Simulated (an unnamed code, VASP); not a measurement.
NaCl in VASP and in the unnamed code

File POSCAR:

```
NaCl
1.0
    4.7210552162      0.0000000000      0.0000000000
   -2.3605276081      4.0885537499      0.0000000000
    0.0000000000      0.0000000000      5.5697676198
Na Cl
2 2
Direct
    0.3333333333      0.6666666667      0.2500000000
    0.6666666667      0.3333333333      0.7500000000
    0.6666666667      0.3333333333      0.2500000000
    0.3333333333      0.6666666667      0.7500000000
```

The input INCAR.step1:

```
SYSTEM = NaCl
ALGO = Normal
EDIFF = 1E-4
ENCUT = 520
GGA = PE
ISMEAR = 0
LASPH = .TRUE.
LCHARG = .FALSE.
LREAL = .FALSE.
LWAVE = .TRUE.
NBANDS = 22
NELM = 100
PREC = Accurate
SIGMA = 0.01
```

INCAR.step2

```
SYSTEM = NaCl
ALGO = Normal
EDIFF = 1E-6
ENCUT = 520
ISIF = 2
ISMEAR = 0
ISTART = 1
LASPH = .TRUE.
LCHARG = .FALSE.
LMIXTAU = .TRUE.
LREAL = .FALSE.
LWAVE = .FALSE.
METAGGA = R2SCAN
NBANDS = 22
NELM = 100
PREC = Accurate
SIGMA = 0.01
```

Contents of KPOINTS:

```
k-points
0
G
  6 6 6
  0 0 0
```

Input for the unnamed code:

```yaml
crystal:
  lattice:
    - [4.7210552162, 0.0, 0.0]
    - [-2.3605276081, 4.0885537499, 0.0]
    - [0.0, 0.0, 5.5697676198]
  atoms:
    - { symbol: Na, position: [0.3333333333, 0.6666666667, 0.25] }
    - { symbol: Na, position: [0.6666666667, 0.3333333333, 0.75] }
    - { symbol: Cl, position: [0.6666666667, 0.3333333333, 0.25] }
    - { symbol: Cl, position: [0.3333333333, 0.6666666667, 0.75] }
kpoints:
  mp_grid: { grid: [6, 6, 6] }
  band_path:
    path:
      - [0.0, 0.0, 0.0]
      - [0.5, 0.0, 0.0]
      - [0.3333333333, 0.3333333333, 0.0]
      - [0.0, 0.0, 0.5]
      - [0.5, 0.0, 0.5]
      - [0.3333333333, 0.3333333333, 0.5]
    npoints: 1
hamiltonian:
  xc: r2scan
scf:
  occupations: { method: fixed }
  n_extra_bands: 5
output:
  forces: true
  stress: true
  eigenvalues: true
```

Alike in both runs: task single point; functional r2SCAN; k mesh 6 × 6 × 6; no spin polarisation.

```csv
,VASP,unnamed code
version,VASP 6.6.1,unnamed code
potentials or method,"VASP PAW PBE potentials, release 64 (Na_pv, Cl)","plane waves, PAW"
plane-wave cutoff (eV),520,500
occupations,"gaussian, width 0.01 eV",fixed
valence electrons in the cell,28,32
```

The unnamed code gave:

- gap on the k mesh at the Fermi level (eV): 5.46
- pressure (GPa): 0.0

**Question.** Estimate VASP's values.

**Answer.** gap on the k mesh at the Fermi level (eV): 5.47; pressure (GPa): -0.2.

VASP's potentials were made for PBE, not for r2SCAN. VASP's potentials hold 28 valence electrons a cell and the unnamed code's 32, so a difference there can come from the potentials and not from the codes.

Run times:

- unnamed code: 5.9 s of wall time on 2 threads of an Arm Neoverse V1, started by `dft run input.yaml --threads 2 --pin off --max-ram 2764MiB --backend cpu --events-out ev --progress --plain --runs-dir out`.

Each run was timed once on a shared host, so it is rough. A time includes anything else that the run computed. The unnamed code was a development build. These times show the scale of the cost.
